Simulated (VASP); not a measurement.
# SrO (rock salt type) (Fm-3m) in VASP: single point with PBE

Aim: the single point of SrO (rock salt type) with PBE.

Everything below comes from runs of VASP 6.6.1. Logs are shortened: lines on timing, memory, paths and dates and some standing lists are left out, and cuts for length are marked.

## 1. The cell of the first run

Symmetry: Fm-3m, No. 225, cubic system. The conventional cell has a = 5.230 Å, b = 5.230 Å, c = 5.230 Å, α = 90.00°, β = 90.00°, γ = 90.00°. Sr (site symmetry m-3m) has 6 O at 2.61 Å within 3.4 Å. O (site symmetry m-3m) has 6 Sr at 2.61 Å within 3.4 Å.

## 2. Single point, PBE

File INCAR:

```
SYSTEM = SrO
PREC = Accurate
ENCUT = 520
EDIFF = 1E-6
ISMEAR = -1
SIGMA = 0.06122561905347299
LREAL = .FALSE.
LASPH = .TRUE.
NELM = 100
ALGO = Normal
ISIF = 2
LWAVE = .FALSE.
LCHARG = .TRUE.
GGA = PE
LELF = .TRUE.
LVHAR = .TRUE.
NBANDS = 15
```

File KPOINTS:

```
regular mesh
0
G
  36 36 36
  0 0 0
```

File POSCAR:

```
SrO
1.0
    0.0000000000      2.6148307692      2.6148307692
    2.6148307692      0.0000000000      2.6148307692
    2.6148307692      2.6148307692      0.0000000000
Sr O
1 1
Direct
    0.0000000000      0.0000000000      0.0000000000
    0.5000000000      0.5000000000      0.5000000000
```

Potentials or basis: VASP PAW PBE potentials, release 64 (Sr_sv, O).

Started as:

```bash
$ cat potpaw_PBE.64/Sr_sv/POTCAR potpaw_PBE.64/O/POTCAR > POTCAR
$ mpirun -np 1 vasp_std > vasp.out
```

OUTCAR:

```text
SYSTEM = SrO
   PREC = Accurate
   ENCUT = 520
   EDIFF = 1E-6
   ISMEAR = -1
   LREAL = .FALSE.
   LASPH = .TRUE.
   NELM = 100
   ISIF = 2
   GGA = PE

 ion  position               nearest neighbor table
   1  0.000  0.000  0.000-   2 2.61   2 2.61   2 2.61   2 2.61   2 2.61   2 2.61
   2  0.500  0.500  0.500-   1 2.61   1 2.61   1 2.61   1 2.61   1 2.61   1 2.61

  LATTYP: Found a face centered cubic cell.
 ALAT       =     5.2296615384

  Lattice vectors:

 A1 = (   0.0000000000,   2.6148307692,   2.6148307692)
 A2 = (   2.6148307692,   0.0000000000,   2.6148307692)
 A3 = (   2.6148307692,   2.6148307692,   0.0000000000)

Analysis of symmetry for initial positions (statically):
=====================================================================
 Subroutine PRICEL returns:
 Original cell was already a primitive cell.

 Routine SETGRP: Setting up the symmetry group for a
 face centered cubic supercell.

 Subroutine GETGRP returns: Found 48 space group operations
 (whereof 48 operations were pure point group operations)
 out of a pool of 48 trial point group operations.

The static configuration has the point symmetry O_h .

Analysis of symmetry for dynamics (positions and initial velocities):
=====================================================================
 Subroutine PRICEL returns:
 Original cell was already a primitive cell.

 Routine SETGRP: Setting up the symmetry group for a
 face centered cubic supercell.

 Subroutine GETGRP returns: Found 48 space group operations
 (whereof 48 operations were pure point group operations)
 out of a pool of 48 trial point group operations.

The dynamic configuration has the point symmetry O_h .

 Subroutine INISYM returns: Found 48 space group operations
 (whereof 48 operations are pure point group operations),
 and found     1 'primitive' translations

----------------------------------------------------------------------------------------

                                     Primitive cell

  volume of cell :      35.7570

  direct lattice vectors                    reciprocal lattice vectors
     0.000000000  2.614830769  2.614830769    -0.191216964  0.191216964  0.191216964
     2.614830769  0.000000000  2.614830769     0.191216964 -0.191216964  0.191216964
     2.614830769  2.614830769  0.000000000     0.191216964  0.191216964 -0.191216964

  length of vectors
     3.697929137  3.697929137  3.697929137     0.331197496  0.331197496  0.331197496

  position of ions in fractional coordinates (direct lattice)
     0.000000000  0.000000000  0.000000000
     0.500000000  0.500000000  0.500000000

  ion indices of the primitive-cell ions
   primitive index   ion index
                 1           1
                 2           2

----------------------------------------------------------------------------------------

 KPOINTS: regular mesh

Automatic generation of k-mesh.
 Grid dimensions read from file:
 generate k-points for:   36   36   36

 Generating k-lattice:

  Cartesian coordinates                     Fractional coordinates (reciprocal lattice)
    -0.005311582  0.005311582  0.005311582     0.027777778  0.000000000  0.000000000
     0.005311582 -0.005311582  0.005311582     0.000000000  0.027777778  0.000000000
     0.005311582  0.005311582 -0.005311582     0.000000000  0.000000000  0.027777778

  Length of vectors
     0.009199930  0.009199930  0.009199930

  Shift w.r.t. Gamma in fractional coordinates (k-lattice)
     0.000000000  0.000000000  0.000000000

 Subroutine IBZKPT returns following result:
 ===========================================

 Found   1240 irreducible k-points:

 Following reciprocal coordinates:
            Coordinates               Weight
  0.000000  0.000000  0.000000      1.000000
  0.027778  0.000000  0.000000      8.000000
  0.055556  0.000000  0.000000      8.000000
  0.083333  0.000000  0.000000      8.000000
  0.111111  0.000000  0.000000      8.000000
  0.138889  0.000000  0.000000      8.000000
[... 16 lines left out ...]
  0.111111  0.027778  0.000000     24.000000
  0.138889  0.027778  0.000000     24.000000
 [... further k-points ...]
   k-points           NKPTS =   1240   k-points in BZ     NKDIM =   1240   number of bands    NBANDS=     15
   number of dos      NEDOS =    301   number of ions     NIONS =      2
   total plane-waves  NPLWV =  21952
   dimension x,y,z NGX =    28 NGY =   28 NGZ =   28
   dimension x,y,z NGXF=    56 NGYF=   56 NGZF=   56
   ions per type =               1   1
   NGX,Y,Z   is equivalent  to a cutoff of  12.59, 12.59, 12.59 a.u.
   NGXF,Y,Z  is equivalent  to a cutoff of  25.18, 25.18, 25.18 a.u.
 SYSTEM =  SrO
   PREC   = accura    normal or accurate (medium, high low for compatibility)
   ISTART =      0    job   : 0-new  1-cont  2-samecut
   ICHARG =      2    charge: 1-file 2-atom 10-const
   ISPIN  =      1    spin polarized calculation?
   LNONCOLLINEAR =      F non collinear calculations
   LSORBIT =      F    spin-orbit coupling
   LASPH  =      T    aspherical Exc in radial PAW
   ENCUT  =  520.0 eV  38.22 Ry    6.18 a.u.   6.88  6.88  6.88*2*pi/ulx,y,z
   NELM   =    100;   NELMIN=  2; NELMDL= -5     # of ELM steps
   EDIFF  = 0.1E-05   stopping-criterion for ELM
   LREAL  =      F    real-space projection
   EDIFFG = 0.1E-04   stopping-criterion for IOM
   NSW    =      0    number of steps for IOM
   IBRION =     -1    ionic relax: 0-MD 1-quasi-New 2-CG
   NFREE  =      0    steps in history (QN), initial steepest desc. (CG)
   ISIF   =      2    stress and relaxation
   ISYM   =      2    0-nonsym 1-usesym 2-fastsym
   POTIM  = 0.5000    time-step for ionic-motion
   TEBEG  =    0.0;   TEEND  =   0.0 temperature during run
   PSTRESS=    0.0 pullay stress
   NELECT =      16.0000    total number of electrons
   NUPDOWN=      -1.0000    fix difference up-down
   EMIN   =  10.00;   EMAX   =-10.00  energy-range for DOS
   EFERMI =   0.00;   METHOD = LEGACY
   ISMEAR =    -1;   SIGMA  =   0.06  broadening in eV -4-tet -1-fermi 0-gaus
   EFERMI_NEDOS =   21; number of points for ismear=-14 and -15
   IALGO  =     38    algorithm
   IMIX   =      4    mixing-type and parameters
     AMIX     =   0.40;   BMIX     =  1.00
     AMIX_MAG =   1.60;   BMIX_MAG =  1.00
  volume/ion in A,a.u.               =      17.88       120.65
  Fermi-wavevector in a.u.,A,eV,Ry     =   1.252164  2.366247 21.332777  1.567915
  Thomas-Fermi vector in A             =   2.386077
   LORBIT       =      0    0 simple, 1 ext, 2 COOP (PROOUT), +10 PAW based schemes
   GGA     = PE    functional components
   LHFCALC =     F    Hartree Fock is set to
   AEXX    =    0.0000 exact exchange contribution
   IVDW    =     0    specifies the selected vdW correction
   LEPSILON=     F    determine dielectric tensor
   LRPA    =     F    only Hartree local field effects (RPA)
 non-spin polarized calculation
  energy-cutoff  :      520.00
  volume of cell :       35.76
 maximum number of plane-waves:       982
   NGX = 13   NGY = 13   NGZ = 13

 number of electron      16.0000003 magnetization

 Free energy of the ion-electron system (eV)
  ---------------------------------------------------
  ext. energy  EPLUGINS =         0.00000000
  ---------------------------------------------------
  free energy    TOTEN  =       -12.05364369 eV

  energy without entropy =      -12.05364369  energy(sigma->0) =      -12.05364369

 E-fermi :   2.8215     XC(G=0):  -9.7894

 val. band max:        1.4309795239   @ k =   0.0000   0.0000   0.0000
 cond. band min:       4.7187784581   @ k =   0.5000   0.5000   0.0000
 fundamental gap:      3.2877989342
 Fermi energy:         2.8215111074

 k-point     1 :       0.0000    0.0000    0.0000
  band No.  band energies     occupation
      1     -31.1413      2.00000
      2     -13.5953      2.00000
      3     -12.8274      2.00000
      4     -12.8274      2.00000
      5     -12.8274      2.00000
      6       1.4310      2.00000
      7       1.4310      2.00000
      8       1.4310      2.00000
      9       5.0619      0.00000
     10       7.5265      0.00000
     11       7.5265      0.00000
     12       7.5265      0.00000
     13       9.5819      0.00000
     14       9.5819      0.00000
     15      13.8907      0.00000

 k-point     2 :       0.0278    0.0000    0.0000
  band No.  band energies     occupation
      1     -31.1405      2.00000
      2     -13.6227      2.00000
      3     -12.8279      2.00000
      4     -12.8279      2.00000
      5     -12.8020      2.00000
      6       1.4051      2.00000
      7       1.4214      2.00000
      8       1.4214      2.00000
      9       5.0998      0.00000
     10       7.5164      0.00000
     11       7.5410      0.00000
     12       7.5410      0.00000
     13       9.6013      0.00000
     14       9.6013      0.00000
     15      13.9414      0.00000

 k-point     3 :       0.0556    0.0000    0.0000
  band No.  band energies     occupation
      1     -31.1381      2.00000
      2     -13.6958      2.00000
      3     -12.8296      2.00000
      4     -12.8296      2.00000
      5     -12.7351      2.00000
      6       1.3306      2.00000
      7       1.3930      2.00000
      8       1.3930      2.00000
      9       5.2103      0.00000
     10       7.4882      0.00000
     11       7.5844      0.00000
     12       7.5844      0.00000
     13       9.6588      0.00000
     14       9.6588      0.00000
     15      14.0907      0.00000
[... 343 lines left out ...]
 k-point    23 :       0.1111    0.0278    0.0000
  band No.  band energies     occupation
      1     -31.1299      2.00000
      2     -13.8847      2.00000
      3     -12.8414      2.00000
      4     -12.8341      2.00000
      5     -12.5626      2.00000
      6       1.0802      2.00000
      7       1.3016      2.00000
      8       1.3323      2.00000
      9       5.5530      0.00000
     10       7.3624      0.00000
     11       7.7329      0.00000
     12       7.7801      0.00000
     13       9.7924      0.00000
     14       9.9069      0.00000
     15      14.5744      0.00000

 k-point    24 :       0.1389    0.0278    0.0000
  band No.  band energies     occupation
      1     -31.1236      2.00000
      2     -14.0027      2.00000
      3     -12.8470      2.00000
      4     -12.8371      2.00000
      5     -12.4609      2.00000
      6       0.9281      2.00000
      7       1.2258      2.00000
      8       1.2693      2.00000
      9       5.8051      0.00000
     10       7.3203      0.00000
     11       7.8379      0.00000
     12       7.9070      0.00000
     13       9.9294      0.00000
     14      10.0644      0.00000
     15      14.9336      0.00000

 [... further k-points ...]

------------------------ aborting loop because EDIFF is reached ----------------------------------------

  FORCE on cell =-STRESS in cart. coord.  units (eV):
  Direction    XX          YY          ZZ          XY          YZ          ZX
  --------------------------------------------------------------------------------------
  -------------------------------------------------------------------------------------
  Total       -0.2567074     -0.2567074     -0.2567074      0.0000000      0.0000000      0.0000000
  in kB      -11.5023933    -11.5023933    -11.5023933      0.0000000      0.0000000      0.0000000
  external PRESSURE =     -11.5023933 kB  Pullay stress =       0.0000000 kB

 VOLUME and BASIS-vectors are now :
 -----------------------------------------------------------------------------
  energy-cutoff  :      520.00
  volume of cell :       35.76
      direct lattice vectors                 reciprocal lattice vectors
     0.000000000  2.614830769  2.614830769    -0.191216964  0.191216964  0.191216964
     2.614830769  0.000000000  2.614830769     0.191216964 -0.191216964  0.191216964
     2.614830769  2.614830769  0.000000000     0.191216964  0.191216964 -0.191216964

 POSITION                                       TOTAL-FORCE (eV/Angst)
 -----------------------------------------------------------------------------------
      0.00000      0.00000      0.00000        -0.000000      0.000000     -0.000000
      2.61483      2.61483      2.61483         0.000000     -0.000000      0.000000
 -----------------------------------------------------------------------------------
    total drift:                                0.000000      0.000000      0.000000

  FREE ENERGIE OF THE ION-ELECTRON SYSTEM (eV)
  ---------------------------------------------------
  free  energy   TOTEN  =       -12.0536436925 eV

  energy  without entropy=      -12.0536436925  energy(sigma->0) =      -12.05364369
```

It took 8.4 min on 1 thread of Intel Xeon (Emerald Rapids), shared host; peak memory 0.72 GiB.

What came out:

```yaml
Free_energy: -12.0536 eV
Pressure: -1.2 GPa
Band_gap_on_the_k_mesh: 3.29 eV (least direct gap 3.41 eV)
```
